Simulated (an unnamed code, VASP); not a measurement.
# SiSn5: VASP beside the unnamed code

```
CELL_PARAMETERS angstrom
0.00000 4.37838 4.37838
4.37838 0.00000 4.37838
4.37838 4.37838 0.00000
ATOMIC_POSITIONS crystal
Si 0.00000 0.00000 0.00000
Sn 0.25000 0.25000 0.25000
Sn 0.12421 0.62526 0.62526
Sn 0.62526 0.62526 0.62526
Sn 0.62526 0.62526 0.12421
Sn 0.62526 0.12421 0.62526
```

Change from the starting cell: species swapped into the Be5Pd type (F-43m, No. 216).

Alike in both runs: functional PBE; k mesh 8 × 8 × 8; occupations gaussian, width 0.1 eV; no spin polarisation.

The unnamed code relaxed the structure, and its values are those at the end. VASP's run is a single point on that final structure, the one shown.

|  | VASP | unnamed code |
| --- | --- | --- |
| version | VASP 6.6.1 | unnamed code |
| potentials or method | VASP PAW PBE potentials, release 64 (Si, Sn_d) | scalar-relativistic, plane waves, PAW |
| plane-wave cutoff (eV) | 520 | 420 |
| valence electrons in the cell | 74 | 74 |

The unnamed code gave:

```
gap on the k mesh at the Fermi level (eV) : none
pressure (GPa)                            : 0.0
```

Question: Which values does VASP return?

Answer: gap on the k mesh at the Fermi level (eV): none; pressure (GPa): -0.1.

A gap of «none» marks a metal or a gap that the smearing closes.

How long it took:

|  | VASP | unnamed code |
| --- | --- | --- |
| wall time | not given | 68 s |
| run on | 1 core | 1 thread |
| processor | Intel Xeon 6975P-C (Granite Rapids) | Arm Neoverse V2 |
| launch command | `mpirun -np 1 vasp_std > vasp.out` | `dft run input.yaml --threads 1 --pin off --max-ram 2560MiB --backend cpu --events-out ev --progress --plain --runs-dir out` |

Each run was timed once on a shared host, so it is rough. The unnamed code's time covers its whole relaxation, of 4 steps. The unnamed code was a development build. These times show the scale of the cost.
